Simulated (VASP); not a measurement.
# Sr (P6_3/mmc) in VASP: a series of runs

The runs below take Sr through single point, relaxation of cell and atoms, with PBEsol.

Everything below comes from runs of VASP 6.6.1. Logs are shortened: lines on timing, memory, paths and dates and some standing lists are left out, and cuts for length are marked.

**1. The cell of the first run**

The structure is hexagonal, space group P6_3/mmc (No. 194). Conventional cell: a = 4.189 Å, b = 4.189 Å, c = 6.873 Å, α = 90.00°, β = 90.00°, γ = 120.00°. Within 5.5 Å of Sr (site symmetry -6m2) lie 12 Sr at 4.19 to 4.20 Å.

This isn't the form of Sr at room conditions, which is fcc.

**2. Single point, PBEsol**

Contents of INCAR:

```
SYSTEM = Sr
PREC     = Accurate       ! precision mode
ENCUT    = 520            ! plane-wave cutoff, eV
EDIFF    = 1E-6           ! SCF threshold, eV
ISMEAR   = 0              ! smearing method
SIGMA    = 0.1            ! smearing width, eV
LREAL    = .FALSE.        ! projectors in reciprocal space
LASPH    = .TRUE.         ! aspherical terms in the spheres
NELM     = 100            ! most SCF steps
ALGO     = Fast           ! electronic algorithm
ISIF     = 2              ! what is computed and relaxed
LWAVE    = .FALSE.        ! write WAVECAR
LCHARG   = .FALSE.        ! write CHGCAR
GGA      = PS             ! functional
NBANDS   = 17             ! bands
```

Contents of KPOINTS:

```
Automatic mesh
0
G
  12 12 6
  0 0 0
```

Contents of POSCAR:

```
Sr
1.0
    4.1885223735      0.0000000000      0.0000000000
   -2.0942611867      3.6273667798      0.0000000000
    0.0000000000      0.0000000000      6.8727838802
Sr
2
Direct
    0.3333333333      0.6666666667      0.2500000000
    0.6666666667      0.3333333333      0.7500000000
```

Potentials or basis: VASP PAW PBE potentials, release 64 (Sr_sv).

Command:

```console
cat potpaw_PBE.64/Sr_sv/POTCAR > POTCAR
mpirun -np 1 vasp_std > vasp.out
```

OUTCAR:

```text
SYSTEM = Sr
   PREC = Accurate
   ENCUT = 520
   EDIFF = 1E-6
   ISMEAR = 0
   LREAL = .FALSE.
   LASPH = .TRUE.
   NELM = 100
   ISIF = 2
   GGA = PS

 ion  position               nearest neighbor table
   1  0.333  0.667  0.250-   2 4.20   2 4.20   2 4.20   2 4.20   2 4.20   2 4.20
   2  0.667  0.333  0.750-   1 4.20   1 4.20   1 4.20   1 4.20   1 4.20   1 4.20

  LATTYP: Found a hexagonal cell.
 ALAT       =     4.1885223735
 C/A-ratio  =     1.6408612077

  Lattice vectors:

 A1 = (   4.1885223735,   0.0000000000,   0.0000000000)
 A2 = (  -2.0942611867,   3.6273667798,   0.0000000000)
 A3 = (   0.0000000000,   0.0000000000,   6.8727838802)

Analysis of symmetry for initial positions (statically):
=====================================================================
 Subroutine PRICEL returns:
 Original cell was already a primitive cell.

 Routine SETGRP: Setting up the symmetry group for a
 hexagonal supercell.

 Subroutine GETGRP returns: Found 24 space group operations
 (whereof 12 operations were pure point group operations)
 out of a pool of 24 trial point group operations.

The static configuration has the point symmetry D_3d.
 The point group associated with its full space group is D_6h.

Analysis of symmetry for dynamics (positions and initial velocities):
=====================================================================
 Subroutine PRICEL returns:
 Original cell was already a primitive cell.

 Routine SETGRP: Setting up the symmetry group for a
 hexagonal supercell.

 Subroutine GETGRP returns: Found 24 space group operations
 (whereof 12 operations were pure point group operations)
 out of a pool of 24 trial point group operations.

The dynamic configuration has the point symmetry D_3d.
 The point group associated with its full space group is D_6h.

 Subroutine INISYM returns: Found 24 space group operations
 (whereof 12 operations are pure point group operations),
 and found     1 'primitive' translations

----------------------------------------------------------------------------------------

                                     Primitive cell

  volume of cell :     104.4203

  direct lattice vectors                    reciprocal lattice vectors
     4.188522373  0.000000000  0.000000000     0.238747680  0.137841037  0.000000000
    -2.094261187  3.627366780  0.000000000     0.000000000  0.275682075  0.000000000
     0.000000000  0.000000000  6.872783880     0.000000000  0.000000000  0.145501447

[... 83 lines left out ...]
   EDIFF  = 0.1E-05   stopping-criterion for ELM
   LREAL  =      F    real-space projection
   EDIFFG = 0.1E-04   stopping-criterion for IOM
   NSW    =      0    number of steps for IOM
   IBRION =     -1    ionic relax: 0-MD 1-quasi-New 2-CG
   NFREE  =      0    steps in history (QN), initial steepest desc. (CG)
   ISIF   =      2    stress and relaxation
   ISYM   =      2    0-nonsym 1-usesym 2-fastsym
   POTIM  = 0.5000    time-step for ionic-motion
   TEBEG  =    0.0;   TEEND  =   0.0 temperature during run
   PSTRESS=    0.0 pullay stress
   NELECT =      20.0000    total number of electrons
   NUPDOWN=      -1.0000    fix difference up-down
   EMIN   =  10.00;   EMAX   =-10.00  energy-range for DOS
   EFERMI =   0.00;   METHOD = LEGACY
   ISMEAR =     0;   SIGMA  =   0.10  broadening in eV -4-tet -1-fermi 0-gaus
   EFERMI_NEDOS =   21; number of points for ismear=-14 and -15
   IALGO  =     68    algorithm
   IMIX   =      4    mixing-type and parameters
     AMIX     =   0.40;   BMIX     =  1.00
     AMIX_MAG =   1.60;   BMIX_MAG =  1.00
  volume/ion in A,a.u.               =      52.21       352.33
  Fermi-wavevector in a.u.,A,eV,Ry     =   0.943677  1.783290 12.116334  0.890525
  Thomas-Fermi vector in A             =   2.071407
   LORBIT       =      0    0 simple, 1 ext, 2 COOP (PROOUT), +10 PAW based schemes
   GGA     = PS    functional components
   LHFCALC =     F    Hartree Fock is set to
   AEXX    =    0.0000 exact exchange contribution
   IVDW    =     0    specifies the selected vdW correction
   LEPSILON=     F    determine dielectric tensor
   LRPA    =     F    only Hartree local field effects (RPA)
 non-spin polarized calculation
 RMM-DIIS sequential band-by-band and
 Gauss-broadening in eV      SIGMA  =   0.10
  energy-cutoff  :      520.00
  volume of cell :      104.42
 maximum number of plane-waves:      2844
 NGX is ok and might be reduce to    32

 number of electron      20.0000000 magnetization

 Free energy of the ion-electron system (eV)
  ---------------------------------------------------
  ext. energy  EPLUGINS =         0.00000000
  ---------------------------------------------------
  free energy    TOTEN  =        -3.67567132 eV

  energy without entropy =       -3.66249206  energy(sigma->0) =       -3.66908169

 E-fermi :   1.6943     XC(G=0):  -7.5944

 val. band max:        1.6936433958   @ k =   0.4167   0.0000   0.0000
 cond. band min:       1.6982798119   @ k =   0.2500   0.0833   0.0000
 fundamental gap:      0.0046364161
 Fermi energy:         1.6943178427

 k-point     1 :       0.0000    0.0000    0.0000
  band No.  band energies     occupation
      1     -34.7563      2.00000
      2     -34.7387      2.00000
      3     -16.8833      2.00000
      4     -16.6799      2.00000
      5     -16.6799      2.00000
      6     -16.6482      2.00000
[... 457 lines left out ...]
      4     -16.8001      2.00000
      5     -16.7796      2.00000
      6     -16.7181      2.00000
[... 9 lines left out ...]
     16       5.3139      0.00000
     17       5.4173      0.00000

 [... further k-points ...]

------------------------ aborting loop because EDIFF is reached ----------------------------------------

  FORCE on cell =-STRESS in cart. coord.  units (eV):
  Direction    XX          YY          ZZ          XY          YZ          ZX
  --------------------------------------------------------------------------------------
  -------------------------------------------------------------------------------------
  Total        0.0397169      0.0397169      0.0210550      0.0000000      0.0000000      0.0000000
  in kB        0.6093982      0.6093982      0.3230575      0.0000000      0.0000000      0.0000000
  external PRESSURE =       0.5139513 kB  Pullay stress =       0.0000000 kB

 VOLUME and BASIS-vectors are now :
 -----------------------------------------------------------------------------
  energy-cutoff  :      520.00
  volume of cell :      104.42
      direct lattice vectors                 reciprocal lattice vectors
     4.188522373  0.000000000  0.000000000     0.238747680  0.137841037  0.000000000
    -2.094261187  3.627366780  0.000000000     0.000000000  0.275682075  0.000000000
     0.000000000  0.000000000  6.872783880     0.000000000  0.000000000  0.145501447

 POSITION                                       TOTAL-FORCE (eV/Angst)
 -----------------------------------------------------------------------------------
     -0.00000      2.41824      1.71820         0.000000      0.000000     -0.000000
      2.09426      1.20912      5.15459        -0.000000     -0.000000      0.000000
 -----------------------------------------------------------------------------------
    total drift:                               -0.000000      0.000000     -0.000000

  FREE ENERGIE OF THE ION-ELECTRON SYSTEM (eV)
  ---------------------------------------------------
  free  energy   TOTEN  =        -3.6756713202 eV

  energy  without entropy=       -3.6624920623  energy(sigma->0) =       -3.66908169
```

Wall time 2.5 min (1 thread of AMD EPYC 7R13 (Zen 3), shared host); peak memory 0.26 GiB.

Results:

| Item | Value |
| --- | --- |
| Free energy | -3.6757 eV |
| Pressure | 0.1 GPa |
| Band gap on the k mesh | zero (bands 10 and 11 overlap by 0.23 eV) |

Levels at points of the mesh, in eV from the Fermi level:
```csv
k point,band 7,band 8,band 9,band 10,band 11,band 12,band 13,band 14
"(0.00, 0.00, 0.00)",-18.34,-18.34,-3.76,-1.21,0.10,2.31,2.33,2.33
"(0.50, 0.00, 0.00)",-18.40,-18.38,-1.15,-0.54,0.01,0.21,1.34,1.93
"(0.00, 0.00, 0.50)",-18.36,-18.36,-2.78,-2.78,1.26,1.26,2.33,2.33
"(0.50, 0.00, 0.50)",-18.40,-18.40,-0.87,-0.87,0.29,0.29,1.33,1.33
```

Caveat: the PAW data sets were made with another functional, which shifts forces and pressure a little.

**3. Relaxation of cell and atoms, PBEsol**

This run uses another cell than the first one, of 56.43 Å³/atom.

Contents of INCAR:

```
ALGO = Fast
EDIFF = 1E-6
EDIFFG = -0.005
ENCUT = 600
GGA = PS
IBRION = 2
ISIF = 3
ISMEAR = 0
LASPH = T
LCHARG = F
LREAL = F
LWAVE = F
NELM = 80
NSW = 100
PREC = Accurate
SIGMA = 0.1
```

Contents of KPOINTS:

```
k-points
0
Gamma
  12 12 6
```

Contents of POSCAR:

```
Sr
1.0
    4.3011985039      0.0000000000      0.0000000000
   -2.1505992519      3.7249471711      0.0000000000
    0.0000000000      0.0000000000      7.0445570100
Sr
2
Direct
    0.3333333300      0.6666666700      0.2500000000
    0.6666666700      0.3333333300      0.7500000000
```

Potentials or basis: VASP PAW PBE potentials, release 64 (Sr_sv).

Command:

```console
cat potpaw_PBE.64/Sr_sv/POTCAR > POTCAR
mpirun -np 1 vasp_std > vasp.out
```

OUTCAR:

```text
EDIFF = 1E-6
   EDIFFG = -0.005
   ENCUT = 600
   GGA = PS
   IBRION = 2
   ISIF = 3
   ISMEAR = 0
   LASPH = T
   LREAL = F
   NELM = 80
   NSW = 100
   PREC = Accurate

 ion  position               nearest neighbor table
   1  0.333  0.667  0.250-   2 4.31   2 4.31   2 4.31   2 4.31   2 4.31   2 4.31
   2  0.667  0.333  0.750-   1 4.31   1 4.31   1 4.31   1 4.31   1 4.31   1 4.31

  LATTYP: Found a hexagonal cell.
 ALAT       =     4.3011985039
 C/A-ratio  =     1.6378125780

  Lattice vectors:

 A1 = (   4.3011985039,   0.0000000000,   0.0000000000)
 A2 = (  -2.1505992519,   3.7249471711,   0.0000000000)
 A3 = (   0.0000000000,   0.0000000000,   7.0445570100)

Analysis of symmetry for initial positions (statically):
=====================================================================
 Subroutine PRICEL returns:
 Original cell was already a primitive cell.

 Routine SETGRP: Setting up the symmetry group for a
 hexagonal supercell.

 Subroutine GETGRP returns: Found 24 space group operations
 (whereof 12 operations were pure point group operations)
 out of a pool of 24 trial point group operations.

The static configuration has the point symmetry D_3d.
 The point group associated with its full space group is D_6h.

Analysis of symmetry for dynamics (positions and initial velocities):
=====================================================================
 Subroutine PRICEL returns:
 Original cell was already a primitive cell.

 Routine SETGRP: Setting up the symmetry group for a
 hexagonal supercell.

 Subroutine GETGRP returns: Found 24 space group operations
 (whereof 12 operations were pure point group operations)
 out of a pool of 24 trial point group operations.

The dynamic configuration has the point symmetry D_3d.
 The point group associated with its full space group is D_6h.

 Subroutine INISYM returns: Found 24 space group operations
 (whereof 12 operations are pure point group operations),
[... 138 lines left out ...]

 number of electron      20.0000000 magnetization

 Free energy of the ion-electron system (eV)
  ---------------------------------------------------
  ext. energy  EPLUGINS =         0.00000000
  ---------------------------------------------------
  free energy    TOTEN  =        -3.65520796 eV

  energy without entropy =       -3.64325409  energy(sigma->0) =       -3.64923103

------------------------ aborting loop because EDIFF is reached ----------------------------------------

  FORCE on cell =-STRESS in cart. coord.  units (eV):
  Direction    XX          YY          ZZ          XY          YZ          ZX
  --------------------------------------------------------------------------------------
  -------------------------------------------------------------------------------------
  Total       -0.5631439     -0.5631439     -0.5304441     -0.0000000     -0.0000000      0.0000000
  in kB       -7.9940462     -7.9940462     -7.5298597     -0.0000000     -0.0000000      0.0000000
  external PRESSURE =      -7.8393173 kB  Pullay stress =       0.0000000 kB
[... 167 lines left out ...]
--------------------------------------- Ionic step        6  -------------------------------------------

 number of electron      20.0000000 magnetization

 Free energy of the ion-electron system (eV)
  ---------------------------------------------------
  ext. energy  EPLUGINS =         0.00000000
  ---------------------------------------------------
  free energy    TOTEN  =        -3.67570288 eV

  energy without entropy =       -3.66259273  energy(sigma->0) =       -3.66914781

 E-fermi :   1.6809     XC(G=0):  -7.5814

 val. band max:        1.6738312794   @ k =   0.3333  -0.0000   0.0000
 cond. band min:       1.6828723582   @ k =   0.4167  -0.0000   0.0000
 fundamental gap:      0.0090410788
 Fermi energy:         1.6809179899

 k-point     1 :       0.0000    0.0000    0.0000
  band No.  band energies     occupation
      1     -34.7783      2.00000
      2     -34.7609      2.00000
      3     -16.9032      2.00000
      4     -16.7026      2.00000
      5     -16.7026      2.00000
      6     -16.6713      2.00000
      7     -16.6713      2.00000
      8     -16.6698      2.00000
      9      -2.0755      2.00000
     10       0.4758      2.00000
     11       1.7798      0.16197
     12       3.9866      0.00000
     13       4.0072      0.00000
     14       4.0072      0.00000
[... 377 lines left out ...]
      1     -34.7649      2.00000
      2     -34.7563      2.00000
      3     -16.8594      2.00000
      4     -16.8207      2.00000
      5     -16.8007      2.00000
      6     -16.7403      2.00000
      7     -16.7028      2.00000
      8     -16.6987      2.00000
      9      -0.4925      2.00000
     10       1.2184      2.00000
     11       1.9671      0.00005
     12       2.2373      0.00000
     13       3.3019      0.00000
     14       3.3966      0.00000

 [... further k-points ...]

------------------------ aborting loop because EDIFF is reached ----------------------------------------

  FORCE on cell =-STRESS in cart. coord.  units (eV):
  Direction    XX          YY          ZZ          XY          YZ          ZX
  --------------------------------------------------------------------------------------
  -------------------------------------------------------------------------------------
  Total        0.0070165      0.0070165     -0.0013584      0.0000000      0.0000000     -0.0000000
  in kB        0.1072181      0.1072181     -0.0207573      0.0000000      0.0000000     -0.0000000
  external PRESSURE =       0.0645596 kB  Pullay stress =       0.0000000 kB
[... 17 lines left out ...]
  FREE ENERGIE OF THE ION-ELECTRON SYSTEM (eV)
  ---------------------------------------------------
  free  energy   TOTEN  =        -3.6757028831 eV

  energy  without entropy=       -3.6625927329  energy(sigma->0) =       -3.66914781

 reached required accuracy - stopping structural energy minimisation
```

OSZICAR:

```text
N       E                     dE             d eps       ncg     rms          rms(c)
DAV:   1     0.126258517552E+03    0.12626E+03   -0.10074E+04  2128   0.133E+03
[... 65 lines left out ...]
       N       E                     dE             d eps       ncg     rms          rms(c)
DAV:   1    -0.367587024661E+01   -0.17990E-03   -0.41470E-03  2368   0.511E-01    0.981E-02
RMM:   2    -0.367575067784E+01    0.11957E-03   -0.32863E-04  2370   0.148E-01    0.385E-02
RMM:   3    -0.367570526800E+01    0.45410E-04   -0.13216E-04  2419   0.889E-02    0.425E-02
RMM:   4    -0.367570501709E+01    0.25091E-06   -0.13548E-05  2049   0.220E-02    0.214E-02
RMM:   5    -0.367570264307E+01    0.23740E-05   -0.26881E-05  2539   0.293E-02    0.600E-03
RMM:   6    -0.367570288308E+01   -0.24002E-06   -0.27652E-06  1640   0.984E-03
   6 F= -.36757029E+01 E0= -.36691478E+01  d E =-.120226E-04
```

CONTCAR:

```text
Sr
   1.00000000000000
     4.1952295583849599   -0.0000000000014245    0.0000000000000000
    -2.0976147791449455    3.6331753722722180   -0.0000000000000000
     0.0000000000000000   -0.0000000000000000    6.8789080212267280
  Sr
     2
Direct
     0.3333333300000021    0.6666666699999979    0.2500000000000000
     0.6666666699999979    0.3333333300000021    0.7500000000000000

  0.00000000E+00  0.00000000E+00  0.00000000E+00
  0.00000000E+00  0.00000000E+00  0.00000000E+00
```

Run time: 13 min. Hardware: 1 thread of AMD EPYC 7R13 (Zen 3), shared host; peak memory 0.33 GiB.

What came out:

| Property | Result |
| --- | --- |
| Free energy | -3.6757 eV |
| Relaxed volume | 52.42 Å³/atom |
| Relaxed cell | a = 4.195 Å, b = 4.195 Å, c = 6.879 Å, α = 90.00°, β = 90.00°, γ = 120.00° |
| Space group after relaxing (to 0.1 Å) | P6_3/mmc (No. 194) |
| Energy gained by relaxing | 10.2 meV/atom |
| Ionic steps | 6 |
| Pressure after relaxing | 0.0 GPa |
| Band gap on the k mesh | zero (bands 10 and 11 overlap by 0.23 eV) |

The path:
```csv
step,energy change (eV),largest force (eV/Å),pressure (GPa),volume (Å³)
1,0.0000,0.0000,-0.78,112.87
2,-0.0163,0.0000,-0.38,108.42
3,-0.0205,0.0000,0.04,104.55
4,-0.0205,0.0000,-0.01,104.89
5,-0.0205,0.0000,0.02,104.74
6,-0.0205,0.0000,0.01,104.85
```

Final structure:
```yaml
crystal:
  lattice:
    - [4.19523, 0.00000, 0.00000]
    - [-2.09761, 3.63318, 0.00000]
    - [0.00000, 0.00000, 6.87891]
  atoms:
    - { symbol: Sr, position: [0.33333, 0.66667, 0.25000] }
    - { symbol: Sr, position: [0.66667, 0.33333, 0.75000] }
```

Caveat: the PAW data sets were made with another functional, which shifts forces and pressure a little.

**4. Single point, PBEsol**

This run uses another cell than the first one, of 56.43 Å³/atom.

Contents of INCAR:

```
  PREC = Accurate
  ENCUT = 500
  EDIFF = 1E-6
  ISMEAR = 0
  SIGMA = 0.1
  LREAL = False
  LASPH = True
  NELM = 120
  ALGO = Normal
  ISIF = 2
  LWAVE = False
  LCHARG = True
  GGA = PS
  LELF = True
  LVHAR = True
  NBANDS = 17
  GGA_COMPAT = False
```

Contents of KPOINTS:

```
regular mesh
0
Gamma
  6 6 4
```

POSCAR is that of step 3.

Command:

```console
cat potpaw_PBE.64/Sr_sv/POTCAR > POTCAR
mpirun -np 1 vasp_std > vasp.out
```

Wall time 46 s (1 thread of Intel Xeon (Emerald Rapids), shared host); peak memory 0.23 GiB.

It converged, with:

```yaml
Free_energy: -3.6336 eV
Pressure: -0.8 GPa
Band_gap_on_the_k_mesh: zero (bands 10 and 11 overlap by 0.23 eV)
```

Levels at points of the mesh, in eV from the Fermi level:
```csv
k point,band 8,band 9,band 10,band 11,band 12,band 13
"(0.00, 0.00, 0.00)",-18.50,-3.63,-1.15,0.02,2.25,2.26
"(0.50, 0.00, 0.00)",-18.52,-1.13,-0.55,0.08,0.25,1.27
"(0.00, 0.00, 0.50)",-18.51,-2.71,-2.71,1.24,1.24,2.26
"(0.50, 0.00, 0.50)",-18.54,-0.81,-0.81,0.22,0.22,1.30
```

Caveat: the PAW data sets were made with another functional, which shifts forces and pressure a little.

**5. The runs side by side**

| task | cell | k mesh | cutoff (eV) | gap on the mesh (eV) | pressure (GPa) |
| --- | --- | --- | --- | --- | --- |
| single point | a = 4.189, b = 4.189, c = 6.873 Å, angles 90.0, 90.0, 120.0°, 2 atoms | 12 × 12 × 6 | 520 | none | 0.1 |
| relaxation of cell and atoms | relaxed from a = 4.301, b = 4.301, c = 7.045 Å, angles 90.0, 90.0, 120.0°, 2 atoms | 12 × 12 × 6 | 600 | none | 0.0 |
| single point | a = 4.301, b = 4.301, c = 7.045 Å, angles 90.0, 90.0, 120.0°, 2 atoms | 6 × 6 × 4 | 500 | none | -0.8 |

Alike in all rows: level PBEsol; potentials or basis VASP PAW PBE potentials, release 64 (Sr_sv); no spin polarisation; smearing gaussian 0.1 eV.

Caveats: the PAW data sets were made with another functional, which shifts forces and pressure a little.

Absolute energies hang on the potentials; compare differences alone.
